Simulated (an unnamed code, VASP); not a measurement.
One calculation of RbCd2, two programs

Contents of INCAR:

```
SYSTEM = RbCd2
ALGO = Fast ; EDIFF = 1E-6
EDIFFG = -0.01 ; ENCUT = 600
GGA = PE ; IBRION = 2
ISIF = 3 ; ISMEAR = 0
LASPH = .TRUE. ; LCHARG = .FALSE.
LREAL = .FALSE. ; LWAVE = .FALSE.
NELM = 60 ; NSW = 100
PREC = Accurate ; SIGMA = 0.1
```

The input KPOINTS:

```
k-points
0
G
  8 8 8
  0 0 0
```

File POSCAR:

```
RbCd2
1.0
    0.0000000000      4.4736351577      4.4736351577
    4.4736351577      0.0000000000      4.4736351577
    4.4736351577      4.4736351577      0.0000000000
Rb Cd
2 4
Direct
    0.0000000000      0.0000000000      0.0000000000
    0.2500000000      0.2500000000      0.2500000000
    0.6250000000      0.6250000000      0.6250000000
    0.1250000000      0.6250000000      0.6250000000
    0.6250000000      0.6250000000      0.1250000000
    0.6250000000      0.1250000000      0.6250000000
```

Input for the unnamed code:

```yaml
crystal:
  lattice:
    - [0.0, 4.4736351577, 4.4736351577]
    - [4.4736351577, 0.0, 4.4736351577]
    - [4.4736351577, 4.4736351577, 0.0]
  atoms:
    - { symbol: Rb, position: [0.0, 0.0, 0.0] }
    - { symbol: Rb, position: [0.25, 0.25, 0.25] }
    - { symbol: Cd, position: [0.625, 0.625, 0.625] }
    - { symbol: Cd, position: [0.125, 0.625, 0.625] }
    - { symbol: Cd, position: [0.625, 0.625, 0.125] }
    - { symbol: Cd, position: [0.625, 0.125, 0.625] }
basis:
  ecutwfc: 420
kpoints:
  mp_grid: { grid: [8, 8, 8] }
hamiltonian:
  xc: pbe
scf:
  occupations: { method: gaussian, width: 0.1 }
output:
  forces: true
  stress: true
  eigenvalues: true
relax:
  adjacent_minimum: "off"
  f_tol: 0.01
  max_steps: 80
  cell: { stress_tol: 0.05 }
```

Alike in both runs: task relaxation of cell and atoms; functional PBE; k mesh 8 × 8 × 8; occupations gaussian, width 0.1 eV; no spin polarisation.

|  | VASP | unnamed code |
| --- | --- | --- |
| version | VASP 6.6.1 | unnamed code |
| potentials or method | VASP PAW PBE potentials, release 64 (Rb_sv, Cd), cutoff 600 eV | scalar-relativistic, plane waves, PAW |
| valence electrons in the cell | 66 | 98 |

|  | VASP | unnamed code | unnamed code less VASP |
| --- | --- | --- | --- |
| gap on the k mesh at the Fermi level, each at its own relaxed structure (eV) | none | none | - |
| relaxed volume (Å³/atom) | 34.37 | 34.19 | -0.176 |
| relaxed length of the cell vector where the two differ most in proportion (Å) | 6.632 | 6.620 | -0.0113 |

A gap of «none» marks a metal or a gap that the smearing closes. VASP's potentials hold 66 valence electrons a cell and the unnamed code's 98, so a difference there can come from the potentials and not from the codes.

Noted on VASP's run: the volume moved by over 15 %.

Time and hardware:

- unnamed code: 82 s of wall time on 1 thread of an Arm Neoverse V1, started by `dft run input.yaml --threads 1 --pin off --max-ram 2560MiB --backend cpu --events-out ev --progress --plain --runs-dir out`.

Each run was timed once on a host shared with other jobs, which can slow it. The unnamed code's time covers its whole relaxation, of 5 steps. The unnamed code was a development build. These times show the scale of the cost.
